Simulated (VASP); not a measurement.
# InAs (F-43m) in VASP: single point with HSE06

Aim: the single point of InAs with HSE06.

Everything below comes from runs of VASP 6.6.1. Logs are shortened: lines on timing, memory, paths and dates and some standing lists are left out, and cuts for length are marked.

### Step 1. The cell of the first run

It takes space group F-43m (No. 216, cubic). The conventional cell has a = 6.108 Å, b = 6.108 Å, c = 6.108 Å, α = 90.00°, β = 90.00°, γ = 90.00°. Within 3.5 Å of In (site symmetry -43m) lie 4 As at 2.64 Å. As (site symmetry -43m) has 4 In at 2.64 Å within 3.5 Å.

### Step 2. Single point, HSE06 (28.48 Å³/atom)

POSCAR reads:

```
InAs
1.0
    0.0000000000      3.0538000000      3.0538000000
    3.0538000000      0.0000000000      3.0538000000
    3.0538000000      3.0538000000      0.0000000000
In As
1 1
Direct
    0.0000000000      0.0000000000      0.0000000000
    0.2500000000      0.2500000000      0.2500000000
```

INCAR.step1 reads:

```
  ALGO = Normal
  EDIFF = 1E-5
  ENCUT = 520
  GGA = PE
  ISIF = 2
  ISMEAR = 0
  KPAR = 4
  LASPH = True
  LCHARG = False
  LREAL = False
  LWAVE = True
  NBANDS = 16
  NELM = 80
  PREC = Accurate
  SIGMA = 0.02
```

INCAR.step2 reads:

```
  ALGO = Normal
  EDIFF = 1E-6
  ENCUT = 520
  GGA = PE
  HFSCREEN = 0.2079
  ISIF = 2
  ISMEAR = 0
  ISTART = 1
  KPAR = 4
  LASPH = True
  LCHARG = False
  LHFCALC = True
  LREAL = False
  LWAVE = False
  NBANDS = 16
  NELM = 80
  PREC = Accurate
  PRECFOCK = Normal
  SIGMA = 0.02
```

KPOINTS reads:

```
k-points
0
Gamma
  8 8 8
```

Potentials or basis: VASP PAW PBE potentials, release 64 (In_d, As).

Run with:

```bash
$ cat potpaw_PBE.64/In_d/POTCAR potpaw_PBE.64/As/POTCAR > POTCAR
$ cp INCAR.step1 INCAR
$ mpirun -np 4 vasp_std > vasp.out
$ cp INCAR.step2 INCAR
$ mpirun -np 4 vasp_std > vasp.out
```

OUTCAR:

```text
EDIFF = 1E-6
   ENCUT = 520
   GGA = PE
   HFSCREEN = 0.2079
   ISIF = 2
   ISMEAR = 0
   ISTART = 1
   LASPH = True
   LHFCALC = True
   LREAL = False
   NELM = 80
   PREC = Accurate
   PRECFOCK = Normal

 ion  position               nearest neighbor table
   1  0.000  0.000  0.000-   2 2.64   2 2.64   2 2.64   2 2.64
   2  0.250  0.250  0.250-   1 2.64   1 2.64   1 2.64   1 2.64

  LATTYP: Found a face centered cubic cell.
 ALAT       =     6.1076000000

  Lattice vectors:

 A1 = (   0.0000000000,   3.0538000000,   3.0538000000)
 A2 = (   3.0538000000,   0.0000000000,   3.0538000000)
 A3 = (   3.0538000000,   3.0538000000,   0.0000000000)

Analysis of symmetry for initial positions (statically):
=====================================================================
 Subroutine PRICEL returns:
 Original cell was already a primitive cell.

 Routine SETGRP: Setting up the symmetry group for a
 face centered cubic supercell.

 Subroutine GETGRP returns: Found 24 space group operations
 (whereof 24 operations were pure point group operations)
 out of a pool of 48 trial point group operations.

The static configuration has the point symmetry T_d .

Analysis of symmetry for dynamics (positions and initial velocities):
=====================================================================
 Subroutine PRICEL returns:
 Original cell was already a primitive cell.

 Routine SETGRP: Setting up the symmetry group for a
 face centered cubic supercell.

 Subroutine GETGRP returns: Found 24 space group operations
 (whereof 24 operations were pure point group operations)
 out of a pool of 48 trial point group operations.

The dynamic configuration has the point symmetry T_d .

 Subroutine INISYM returns: Found 24 space group operations
 (whereof 24 operations are pure point group operations),
 and found     1 'primitive' translations

----------------------------------------------------------------------------------------

                                     Primitive cell

  volume of cell :      56.9576

  direct lattice vectors                    reciprocal lattice vectors
     0.000000000  3.053800000  3.053800000    -0.163730434  0.163730434  0.163730434
     3.053800000  0.000000000  3.053800000     0.163730434 -0.163730434  0.163730434
     3.053800000  3.053800000  0.000000000     0.163730434  0.163730434 -0.163730434

  length of vectors
     4.318725377  4.318725377  4.318725377     0.283589431  0.283589431  0.283589431

  position of ions in fractional coordinates (direct lattice)
     0.000000000  0.000000000  0.000000000
     0.250000000  0.250000000  0.250000000

  ion indices of the primitive-cell ions
   primitive index   ion index
                 1           1
                 2           2

----------------------------------------------------------------------------------------

 KPOINTS: k-points

Automatic generation of k-mesh.
 Grid dimensions read from file:
 generate k-points for:    8    8    8

 Generating k-lattice:

  Cartesian coordinates                     Fractional coordinates (reciprocal lattice)
    -0.020466304  0.020466304  0.020466304     0.125000000  0.000000000  0.000000000
     0.020466304 -0.020466304  0.020466304     0.000000000  0.125000000  0.000000000
     0.020466304  0.020466304 -0.020466304     0.000000000  0.000000000  0.125000000

  Length of vectors
     0.035448679  0.035448679  0.035448679

  Shift w.r.t. Gamma in fractional coordinates (k-lattice)
     0.000000000  0.000000000  0.000000000

 Subroutine IBZKPT returns following result:
 ===========================================

 Found     29 irreducible k-points:

 Following reciprocal coordinates:
            Coordinates               Weight
  0.000000  0.000000  0.000000      1.000000
  0.125000  0.000000  0.000000      8.000000
  0.250000  0.000000  0.000000      8.000000
  0.375000  0.000000  0.000000      8.000000
  0.500000  0.000000  0.000000      4.000000
  0.125000  0.125000  0.000000      6.000000
[... 16 lines left out ...]
  0.500000  0.250000  0.125000     48.000000
 -0.375000  0.250000  0.125000     24.000000
 [... further k-points ...]
   k-points           NKPTS =     29   k-points in BZ     NKDIM =    512   number of bands    NBANDS=     16
   number of dos      NEDOS =    301   number of ions     NIONS =      2
   total plane-waves  NPLWV =  32768
   dimension x,y,z NGX =    32 NGY =   32 NGZ =   32
   dimension x,y,z NGXF=    64 NGYF=   64 NGZF=   64
   ions per type =               1   1
   NGX,Y,Z   is equivalent  to a cutoff of  12.32, 12.32, 12.32 a.u.
   NGXF,Y,Z  is equivalent  to a cutoff of  24.64, 24.64, 24.64 a.u.
 SYSTEM =  unknown system
   PREC   = accura    normal or accurate (medium, high low for compatibility)
   ISTART =      1    job   : 0-new  1-cont  2-samecut
   ICHARG =      0    charge: 1-file 2-atom 10-const
   ISPIN  =      1    spin polarized calculation?
   LNONCOLLINEAR =      F non collinear calculations
   LSORBIT =      F    spin-orbit coupling
   LASPH  =      T    aspherical Exc in radial PAW
   ENCUT  =  520.0 eV  38.22 Ry    6.18 a.u.   8.03  8.03  8.03*2*pi/ulx,y,z
   NELM   =     80;   NELMIN=  2; NELMDL=  0     # of ELM steps
   EDIFF  = 0.1E-05   stopping-criterion for ELM
   LREAL  =      F    real-space projection
   EDIFFG = 0.1E-04   stopping-criterion for IOM
   NSW    =      0    number of steps for IOM
   IBRION =     -1    ionic relax: 0-MD 1-quasi-New 2-CG
   NFREE  =      0    steps in history (QN), initial steepest desc. (CG)
   ISIF   =      2    stress and relaxation
   ISYM   =      3    0-nonsym 1-usesym 2-fastsym
   POTIM  = 0.5000    time-step for ionic-motion
   TEBEG  =    0.0;   TEEND  =   0.0 temperature during run
   PSTRESS=    0.0 pullay stress
   NELECT =      18.0000    total number of electrons
   NUPDOWN=      -1.0000    fix difference up-down
   EMIN   =  10.00;   EMAX   =-10.00  energy-range for DOS
   EFERMI =   0.00;   METHOD = LEGACY
   ISMEAR =     0;   SIGMA  =   0.02  broadening in eV -4-tet -1-fermi 0-gaus
   EFERMI_NEDOS =   21; number of points for ismear=-14 and -15
   IALGO  =     38    algorithm
   IMIX   =      1    mixing-type and parameters
     AMIX     =   0.40;   BMIX     =  1.00
     AMIX_MAG =   1.60;   BMIX_MAG =  1.00
  volume/ion in A,a.u.               =      28.48       192.18
  Fermi-wavevector in a.u.,A,eV,Ry     =   1.115103  2.107240 16.918235  1.243455
  Thomas-Fermi vector in A             =   2.251705
   LORBIT       =      0    0 simple, 1 ext, 2 COOP (PROOUT), +10 PAW based schemes
   GGA     = PE    functional components
   LHFCALC =     T    Hartree Fock is set to
   PRECFOCK=normal    Normal, Fast or Accurate (Low or Medium for compatibility)
   ENCUT4O =  -1.0   cutoff for four orbital integrals eV
   NKREDX  =     1    reduce k-point grid by
   NKREDY  =     1    reduce k-point grid by
   NKREDZ  =     1    reduce k-point grid by
   AEXX    =    0.2500 exact exchange contribution
   HFSCREEN=    0.2079 screening length (either q_TF or 0.3 A-1)
   HFSCREENC=   0.2079 screening length for correlation (either q_TF or 0.3 A-1)
   ENCUTFOCK=  -1.0 apply spherical cutoff to Coloumb kernel
   IVDW    =     0    specifies the selected vdW correction
   LEPSILON=     F    determine dielectric tensor
   LRPA    =     F    only Hartree local field effects (RPA)
 non-spin polarized calculation
 Gauss-broadening in eV      SIGMA  =   0.02
  energy-cutoff  :      520.00
  volume of cell :       56.96
 maximum number of plane-waves:      1543
  NGX = 28; NGY = 28; NGZ = 28

 number of electron      17.9999995 magnetization

 Free energy of the ion-electron system (eV)
  ---------------------------------------------------
  ext. energy  EPLUGINS =         0.00000000
  ---------------------------------------------------
  free energy    TOTEN  =        -9.22880878 eV

  energy without entropy =       -9.22880878  energy(sigma->0) =       -9.22880878

 E-fermi :   3.9175     XC(G=0):  -7.4817

 val. band max:        3.8038837192   @ k =   0.0000   0.0000   0.0000
 cond. band min:       4.1536741910   @ k =   0.0000   0.0000   0.0000
 fundamental gap:      0.3497904718
 Fermi energy:         3.9175491532

 k-point     1 :       0.0000    0.0000    0.0000
  band No.  band energies     occupation
      1     -12.2740      2.00000
      2     -12.2740      2.00000
      3     -12.2740      2.00000
      4     -12.1526      2.00000
      5     -12.1526      2.00000
      6      -9.0341      2.00000
[... 8 lines left out ...]
     15      14.3206      0.00000
     16      14.3206      0.00000

 k-point     2 :       0.1250    0.0000    0.0000
  band No.  band energies     occupation
      1     -12.2897      2.00000
      2     -12.2688      2.00000
      3     -12.2688      2.00000
      4     -12.1528      2.00000
      5     -12.1528      2.00000
      6      -8.8678      2.00000
[... 8 lines left out ...]
     15      13.4232      0.00000
     16      13.4232      0.00000

 k-point     3 :       0.2500    0.0000    0.0000
  band No.  band energies     occupation
      1     -12.3259      2.00000
      2     -12.2572      2.00000
      3     -12.2572      2.00000
      4     -12.1518      2.00000
      5     -12.1518      2.00000
      6      -8.4107      2.00000
[... 8 lines left out ...]
     15      13.1792      0.00000
     16      13.1792      0.00000

 k-point     4 :       0.3750    0.0000    0.0000
  band No.  band energies     occupation
      1     -12.3601      2.00000
      2     -12.2479      2.00000
      3     -12.2479      2.00000
      4     -12.1484      2.00000
      5     -12.1484      2.00000
      6      -7.8275      2.00000
[... 8 lines left out ...]
     15      14.1767      0.00000
     16      14.1767      0.00000

 k-point     5 :       0.5000    0.0000    0.0000
  band No.  band energies     occupation
      1     -12.3738      2.00000
      2     -12.2448      2.00000
      3     -12.2448      2.00000
      4     -12.1462      2.00000
      5     -12.1462      2.00000
      6      -7.5195      2.00000
[... 8 lines left out ...]
     15      15.4993      0.00000
     16      15.4993      0.00000

 k-point     6 :       0.1250    0.1250    0.0000
  band No.  band energies     occupation
      1     -12.3005      2.00000
      2     -12.2636      2.00000
      3     -12.2636      2.00000
      4     -12.1565      2.00000
      5     -12.1498      2.00000
      6      -8.8125      2.00000
[... 8 lines left out ...]
     15      13.3836      0.00000
     16      14.5005      0.00000
[... 267 lines left out ...]
 k-point    21 :       0.5000    0.5000    0.0000
  band No.  band energies     occupation
      1     -12.4287      2.00000
      2     -12.2004      2.00000
      3     -12.2004      2.00000
      4     -12.1859      2.00000
      5     -12.1330      2.00000
      6      -6.9513      2.00000
[... 8 lines left out ...]
     15      16.2719      0.00000
     16      16.9608      0.00000

 k-point    22 :       0.3750    0.2500    0.1250
  band No.  band energies     occupation
      1     -12.3585      2.00000
      2     -12.2432      2.00000
      3     -12.2389      2.00000
      4     -12.1628      2.00000
      5     -12.1445      2.00000
      6      -8.0342      2.00000
[... 8 lines left out ...]
     15      14.8235      0.00000
     16      15.5005      0.00000

 k-point    23 :       0.5000    0.2500    0.1250
  band No.  band energies     occupation
      1     -12.3809      2.00000
      2     -12.2377      2.00000
      3     -12.2289      2.00000
      4     -12.1608      2.00000
      5     -12.1447      2.00000
      6      -7.5112      2.00000
[... 8 lines left out ...]
     15      15.0052      0.00000
     16      15.7916      0.00000

 k-point    24 :      -0.3750    0.2500    0.1250
  band No.  band energies     occupation
      1     -12.3893      2.00000
      2     -12.2366      2.00000
      3     -12.2251      2.00000
      4     -12.1574      2.00000
      5     -12.1465      2.00000
      6      -7.2419      2.00000
[... 8 lines left out ...]
     15      15.0658      0.00000
     16      15.8535      0.00000

 [... further k-points ...]

------------------------ aborting loop because EDIFF is reached ----------------------------------------

  FORCE on cell =-STRESS in cart. coord.  units (eV):
  Direction    XX          YY          ZZ          XY          YZ          ZX
  --------------------------------------------------------------------------------------
  -------------------------------------------------------------------------------------
  Total       -0.0661872     -0.0661872     -0.0661872      0.0000000      0.0000000      0.0000000
  in kB       -1.8617994     -1.8617994     -1.8617994      0.0000000      0.0000000      0.0000000
  external PRESSURE =      -1.8617994 kB  Pullay stress =       0.0000000 kB

 VOLUME and BASIS-vectors are now :
 -----------------------------------------------------------------------------
  energy-cutoff  :      520.00
  volume of cell :       56.96
      direct lattice vectors                 reciprocal lattice vectors
     0.000000000  3.053800000  3.053800000    -0.163730434  0.163730434  0.163730434
     3.053800000  0.000000000  3.053800000     0.163730434 -0.163730434  0.163730434
     3.053800000  3.053800000  0.000000000     0.163730434  0.163730434 -0.163730434

 POSITION                                       TOTAL-FORCE (eV/Angst)
 -----------------------------------------------------------------------------------
      0.00000      0.00000      0.00000         0.000000      0.000000      0.000000
      1.52690      1.52690      1.52690        -0.000000     -0.000000     -0.000000
 -----------------------------------------------------------------------------------
    total drift:                                0.000016      0.000016      0.000012

  FREE ENERGIE OF THE ION-ELECTRON SYSTEM (eV)
  ---------------------------------------------------
  free  energy   TOTEN  =        -9.2288087779 eV

  energy  without entropy=       -9.2288087779  energy(sigma->0) =       -9.22880878
```

Wall time 66 min (4 MPI ranks of Intel Xeon Platinum 8488C (Sapphire Rapids), shared host); peak memory 0.34 GiB.

Results:

| Property | Result |
| --- | --- |
| Free energy | -9.2288 eV |
| Pressure | -0.2 GPa |
| Band gap on the k mesh | 0.35 eV |

Caveat: the PAW data sets were made with another functional, which shifts forces and pressure a little; spin-orbit coupling is left out, which moves the levels of the heavy elements.
